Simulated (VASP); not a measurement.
# Ti2Co (Fd-3m) in VASP: a series of runs

The runs below take Ti2Co through single point, with LDA.

Everything below comes from runs of VASP 6.6.1. Logs are shortened: lines on timing, memory, paths and dates and some standing lists are left out, and cuts for length are marked.

### Step 1. The cell of the first run

It takes space group Fd-3m (No. 227, cubic). The conventional cell has a = 6.449 Å, b = 6.449 Å, c = 6.449 Å, α = 90.00°, β = 90.00°, γ = 90.00°. Within 3.0 Å of Ti (site symmetry -3m) lie 6 Ti at 2.28 Å and 6 Co at 2.67 Å. Co (site symmetry -43m) has 12 Ti at 2.67 Å and 4 Co at 2.79 Å within 3.5 Å.

### Step 2. Single point, LDA, collinear spin, ferromagnetic start

INCAR

```
SYSTEM = Ti2Co
PREC     = Accurate       ! precision mode
ENCUT    = 600            ! plane-wave cutoff, eV
EDIFF    = 1E-6           ! SCF threshold, eV
ISMEAR   = -1             ! smearing method
SIGMA    = 0.1            ! smearing width, eV
LREAL    = .False.        ! projectors in reciprocal space
LASPH    = .True.         ! aspherical terms in the spheres
NELM     = 200            ! most SCF steps
ALGO     = Normal         ! electronic algorithm
ISIF     = 2              ! what is computed and relaxed
LWAVE    = .False.        ! write WAVECAR
LCHARG   = .True.         ! write CHGCAR
ISPIN    = 2              ! spin polarisation
MAGMOM   = 0 0 0 0 2.5 2.5 ! initial moments
LORBIT   = 11             ! projections on sites
LMAXMIX  = 4              ! l up to which the mixer works
GGA      = CA             ! functional
LELF     = .True.         ! ELF
LVHAR    = .True.       
NBANDS   = 46             ! bands
GGA_COMPAT= .False.
```

KPOINTS

```
regular mesh
0
Gamma
  7 7 7
  0 0 0
```

POSCAR

```
Ti2Co
1.0
    0.0000000000      3.2246255638      3.2246255638
    3.2246255638      0.0000000000      3.2246255638
    3.2246255638      3.2246255638      0.0000000000
Ti Co
4 2
Direct
    0.6250000000      0.6250000000      0.6250000000
    0.1250000000      0.6250000000      0.6250000000
    0.6250000000      0.6250000000      0.1250000000
    0.6250000000      0.1250000000      0.6250000000
    0.0000000000      0.0000000000      0.0000000000
    0.2500000000      0.2500000000      0.2500000000
```

Potentials or basis: VASP PAW LDA potentials, release 64 (Ti_sv, Co).

Launch:

```bash
$ cat potpaw_LDA.64/Ti_sv/POTCAR potpaw_LDA.64/Co/POTCAR > POTCAR
$ mpirun -np 1 vasp_std > vasp.out
```

OUTCAR:

```text
SYSTEM = Ti2Co
   PREC = Accurate
   ENCUT = 600
   EDIFF = 1E-6
   ISMEAR = -1
   LREAL = .False.
   LASPH = .True.
   NELM = 200
   ISIF = 2
   ISPIN = 2
   LORBIT = 11
   GGA = CA

 ion  position               nearest neighbor table
   1  0.625  0.625  0.625-   2 2.28   3 2.28   4 2.28   3 2.28   4 2.28   2 2.28   6 2.67   5 2.67
                             6 2.67   5 2.67   6 2.67   5 2.67
   2  0.125  0.625  0.625-   1 2.28   3 2.28   4 2.28   1 2.28   3 2.28   4 2.28   5 2.67   6 2.67
                             6 2.67   5 2.67   5 2.67   6 2.67
   3  0.625  0.625  0.125-   1 2.28   1 2.28   2 2.28   4 2.28   4 2.28   2 2.28   6 2.67   5 2.67
                             6 2.67   5 2.67   6 2.67   5 2.67
   4  0.625  0.125  0.625-   1 2.28   3 2.28   1 2.28   2 2.28   3 2.28   2 2.28   5 2.67   6 2.67
                             6 2.67   5 2.67   6 2.67   5 2.67
   5  0.000  0.000  0.000-   1 2.67   3 2.67   1 2.67   3 2.67   2 2.67   4 2.67   2 2.67   4 2.67
                             4 2.67   1 2.67   3 2.67   2 2.67   6 2.79   6 2.79   6 2.79   6 2.79
   6  0.250  0.250  0.250-   2 2.67   4 2.67   2 2.67   4 2.67   1 2.67   3 2.67   1 2.67   3 2.67
                             1 2.67   3 2.67   2 2.67   4 2.67   5 2.79   5 2.79   5 2.79   5 2.79

  LATTYP: Found a face centered cubic cell.
 ALAT       =     6.4492511276

  Lattice vectors:

 A1 = (   0.0000000000,   3.2246255638,   3.2246255638)
 A2 = (   3.2246255638,   0.0000000000,   3.2246255638)
 A3 = (   3.2246255638,   3.2246255638,   0.0000000000)

Analysis of symmetry for initial positions (statically):
=====================================================================
 Subroutine PRICEL returns:
 Original cell was already a primitive cell.

 Routine SETGRP: Setting up the symmetry group for a
 face centered cubic supercell.

 Subroutine GETGRP returns: Found 48 space group operations
 (whereof 24 operations were pure point group operations)
 out of a pool of 48 trial point group operations.

The static configuration has the point symmetry T_d .
 The point group associated with its full space group is O_h .

Analysis of symmetry for dynamics (positions and initial velocities):
=====================================================================
 Subroutine PRICEL returns:
 Original cell was already a primitive cell.

 Routine SETGRP: Setting up the symmetry group for a
 face centered cubic supercell.

 Subroutine GETGRP returns: Found 48 space group operations
 (whereof 24 operations were pure point group operations)
 out of a pool of 48 trial point group operations.

The dynamic configuration has the point symmetry T_d .
 The point group associated with its full space group is O_h .

Analysis of structural, dynamic, and magnetic symmetry:
=====================================================================
 Subroutine PRICEL returns:
 Original cell was already a primitive cell.

 Routine SETGRP: Setting up the symmetry group for a
 face centered cubic supercell.

 Subroutine GETGRP returns: Found 48 space group operations
 (whereof 24 operations were pure point group operations)
 out of a pool of 48 trial point group operations.

The overall configuration has the point symmetry T_d .
 The point group associated with its full space group is O_h .

 Subroutine INISYM returns: Found 48 space group operations
 (whereof 24 operations are pure point group operations),
 and found     1 'primitive' translations

----------------------------------------------------------------------------------------

                                     Primitive cell

  volume of cell :      67.0607

  direct lattice vectors                    reciprocal lattice vectors
     0.000000000  3.224625564  3.224625564    -0.155056762  0.155056762  0.155056762
     3.224625564  0.000000000  3.224625564     0.155056762 -0.155056762  0.155056762
     3.224625564  3.224625564  0.000000000     0.155056762  0.155056762 -0.155056762

  length of vectors
     4.560309206  4.560309206  4.560309206     0.268566191  0.268566191  0.268566191

  position of ions in fractional coordinates (direct lattice)
     0.625000000  0.625000000  0.625000000
     0.125000000  0.625000000  0.625000000
     0.625000000  0.625000000  0.125000000
     0.625000000  0.125000000  0.625000000
     0.000000000  0.000000000  0.000000000
[... 58 lines left out ...]
 -0.285714  0.428571  0.142857     24.000000
   k-points           NKPTS =     20   k-points in BZ     NKDIM =     20   number of bands    NBANDS=     46
   number of dos      NEDOS =    301   number of ions     NIONS =      6
   total plane-waves  NPLWV =  46656
   dimension x,y,z NGX =    36 NGY =   36 NGZ =   36
   dimension x,y,z NGXF=    72 NGYF=   72 NGZF=   72
   ions per type =               4   2
   NGX,Y,Z   is equivalent  to a cutoff of  13.12, 13.12, 13.12 a.u.
   NGXF,Y,Z  is equivalent  to a cutoff of  26.25, 26.25, 26.25 a.u.
 SYSTEM =  Ti2Co
   PREC   = accura    normal or accurate (medium, high low for compatibility)
   ISTART =      0    job   : 0-new  1-cont  2-samecut
   ICHARG =      2    charge: 1-file 2-atom 10-const
   ISPIN  =      2    spin polarized calculation?
   LNONCOLLINEAR =      F non collinear calculations
   LSORBIT =      F    spin-orbit coupling
   LASPH  =      T    aspherical Exc in radial PAW
   ENCUT  =  600.0 eV  44.10 Ry    6.64 a.u.   9.11  9.11  9.11*2*pi/ulx,y,z
   NELM   =    200;   NELMIN=  2; NELMDL= -5     # of ELM steps
   EDIFF  = 0.1E-05   stopping-criterion for ELM
   LREAL  =      F    real-space projection
   EDIFFG = 0.1E-04   stopping-criterion for IOM
   NSW    =      0    number of steps for IOM
   IBRION =     -1    ionic relax: 0-MD 1-quasi-New 2-CG
   NFREE  =      0    steps in history (QN), initial steepest desc. (CG)
   ISIF   =      2    stress and relaxation
   ISYM   =      2    0-nonsym 1-usesym 2-fastsym
   POTIM  = 0.5000    time-step for ionic-motion
   TEBEG  =    0.0;   TEEND  =   0.0 temperature during run
   PSTRESS=    0.0 pullay stress
   NELECT =      66.0000    total number of electrons
   NUPDOWN=      -1.0000    fix difference up-down
   EMIN   =  10.00;   EMAX   =-10.00  energy-range for DOS
   EFERMI =   0.00;   METHOD = LEGACY
   ISMEAR =    -1;   SIGMA  =   0.10  broadening in eV -4-tet -1-fermi 0-gaus
   EFERMI_NEDOS =   21; number of points for ismear=-14 and -15
   IALGO  =     38    algorithm
   IMIX   =      4    mixing-type and parameters
     AMIX     =   0.40;   BMIX     =  1.00
     AMIX_MAG =   1.60;   BMIX_MAG =  1.00
  volume/ion in A,a.u.               =      11.18        75.42
  Fermi-wavevector in a.u.,A,eV,Ry     =   1.628422  3.077271 36.079343  2.651757
  Thomas-Fermi vector in A             =   2.721055
   LORBIT       =     11    0 simple, 1 ext, 2 COOP (PROOUT), +10 PAW based schemes
   GGA     = CA    functional components
   LHFCALC =     F    Hartree Fock is set to
   AEXX    =    0.0000 exact exchange contribution
   IVDW    =     0    specifies the selected vdW correction
   LEPSILON=     F    determine dielectric tensor
   LRPA    =     F    only Hartree local field effects (RPA)
 spin polarized calculation
  energy-cutoff  :      600.00
  volume of cell :       67.06
 maximum number of plane-waves:      2247
   NGX = 19   NGY = 19   NGZ = 19

 number of electron      66.0000024 magnetization       0.0041627

 Free energy of the ion-electron system (eV)
  ---------------------------------------------------
  ext. energy  EPLUGINS =         0.00000000
  ---------------------------------------------------
  free energy    TOTEN  =       -46.84484866 eV

  energy without entropy =      -46.58501986  energy(sigma->0) =      -46.71493426

 E-fermi :  11.6086     XC(G=0): -13.8706

 val. band max:       11.5932620625   @ k =   0.1429   0.0000   0.0000
 cond. band min:      11.6168548505   @ k =   0.2857   0.0000   0.0000
 fundamental gap:      0.0235927880
 Fermi energy:        11.6086031567

 spin component 1

 k-point     1 :       0.0000    0.0000    0.0000
  band No.  band energies     occupation
      1     -44.1007      1.00000
      2     -43.0005      1.00000
      3     -43.0005      1.00000
      4     -43.0005      1.00000
      5     -23.1368      1.00000
      6     -21.1623      1.00000
[... 949 lines left out ...]
     44      15.1699      0.00000
     45      16.2610      0.00000
 Fermi energy:        11.6086031567

 spin component 2

 k-point     1 :       0.0000    0.0000    0.0000
  band No.  band energies     occupation
      1     -44.1007      1.00000
      2     -43.0004      1.00000
      3     -43.0004      1.00000
      4     -43.0004      1.00000
      5     -23.1367      1.00000
      6     -21.1622      1.00000
[... 949 lines left out ...]
     44      15.1702      0.00000
     45      16.2611      0.00000
 [bands above 45 left out]

------------------------ aborting loop because EDIFF is reached ----------------------------------------

  FORCE on cell =-STRESS in cart. coord.  units (eV):
  Direction    XX          YY          ZZ          XY          YZ          ZX
  --------------------------------------------------------------------------------------
  -------------------------------------------------------------------------------------
  Total       16.3558825     16.3558825     16.3558825      0.0000000      0.0000000     -0.0000000
  in kB      390.7659291    390.7659291    390.7659291      0.0000000      0.0000000     -0.0000000
  external PRESSURE =     390.7659291 kB  Pullay stress =       0.0000000 kB

 VOLUME and BASIS-vectors are now :
 -----------------------------------------------------------------------------
  energy-cutoff  :      600.00
  volume of cell :       67.06
      direct lattice vectors                 reciprocal lattice vectors
     0.000000000  3.224625564  3.224625564    -0.155056762  0.155056762  0.155056762
     3.224625564  0.000000000  3.224625564     0.155056762 -0.155056762  0.155056762
     3.224625564  3.224625564  0.000000000     0.155056762  0.155056762 -0.155056762

 POSITION                                       TOTAL-FORCE (eV/Angst)
 -----------------------------------------------------------------------------------
      4.03078      4.03078      4.03078        -0.000000      0.000000      0.000000
      4.03078      2.41847      2.41847        -0.000000      0.000000      0.000000
      2.41847      2.41847      4.03078        -0.000000      0.000000      0.000000
      2.41847      4.03078      2.41847        -0.000000      0.000000      0.000000
      0.00000      0.00000      0.00000         0.000000      0.000000      0.000000
      1.61231      1.61231      1.61231        -0.000000     -0.000000     -0.000000
 -----------------------------------------------------------------------------------
    total drift:                                0.000000      0.000000      0.000000

  FREE ENERGIE OF THE ION-ELECTRON SYSTEM (eV)
  ---------------------------------------------------
  free  energy   TOTEN  =       -46.8448486596 eV

  energy  without entropy=      -46.5850198649  energy(sigma->0) =      -46.71493426

 total charge

# of ion       s       p       d       tot
------------------------------------------
    1        2.328   6.185   2.549  11.063
    2        2.328   6.185   2.549  11.063
    3        2.328   6.185   2.549  11.063
    4        2.328   6.185   2.549  11.063
    5        0.512   0.542   7.300   8.354
    6        0.512   0.542   7.300   8.354
--------------------------------------------------
tot         10.335  25.826  24.798  60.959

 magnetization (x)

# of ion       s       p       d       tot
------------------------------------------
    1       -0.000  -0.000   0.000  -0.000
    2       -0.000  -0.000   0.000  -0.000
    3       -0.000  -0.000   0.000  -0.000
    4       -0.000  -0.000   0.000  -0.000
    5        0.000   0.000   0.002   0.002
    6        0.000   0.000   0.002   0.002
--------------------------------------------------
tot         -0.000  -0.000   0.003   0.003
```

Run time: 4.9 min. Hardware: 1 thread of Oxide Virtual Turin-like, shared host; peak memory 0.22 GiB.

Results:

```yaml
Free_energy: -46.8448 eV
Pressure: 39.1 GPa
Band_gap_on_the_k_mesh: zero (filled and empty bands overlap)
Net_moment: 0.00 μB per cell
Valence_electrons_inside_the_program's_atomic_spheres: Ti 11.06; Co 8.35
```

Caveat: the cell stands under pressure; the moments typed at the start vanished in this run.

[end of part 1 of 2]

The gap in the log of VASP goes by the Fermi energy; the results here count the filled bands.